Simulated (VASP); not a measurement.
Here is a VASP 6.6.1 calculation.

File INCAR:

```
SYSTEM = ThTe2
PREC = Accurate
ENCUT = 500
EDIFF = 1E-6
ISMEAR = 0
SIGMA = 0.05
LREAL = .FALSE.
LASPH = .TRUE.
NELM = 200
ALGO = Normal
ISIF = 2
LWAVE = .FALSE.
LCHARG = .FALSE.
GGA = PE
NBANDS = 19
GGA_COMPAT = .FALSE.
LMAXMIX = 6
```

Contents of KPOINTS:

```
regular mesh
0
G
  4 4 4
  0 0 0
```

POSCAR

```
ThTe2
1.0
    0.0000000000      3.9098322432      3.9098322432
    3.9098322432      0.0000000000      3.9098322432
    3.9098322432      3.9098322432      0.0000000000
Th Te
1 2
Direct
    0.0000000000      0.0000000000      0.0000000000
    0.2500000000      0.2500000000      0.2500000000
    0.7500000000      0.7500000000      0.7500000000
```

Potentials or basis: VASP PAW PBE potentials, release 64 (Th, Te).

Launch:

```console
$ cat potpaw_PBE.64/Th/POTCAR potpaw_PBE.64/Te/POTCAR > POTCAR
$ mpirun -np 1 vasp_std > vasp.out
```

Question: Predict the band gap on the k mesh.

Answer: 0.93 eV.

Question: What does it give for the pressure?

Answer: -4.8 GPa.

Caveat: the cell stands under tension; spin-orbit coupling is left out, which moves the levels of the heavy elements. A k mesh can miss the band edges.

Cost: the PBE single point behind this (3 atoms in its input) needed 16 s on one MPI rank of Intel Xeon 6975P-C (Granite Rapids). The host was shared with other jobs.
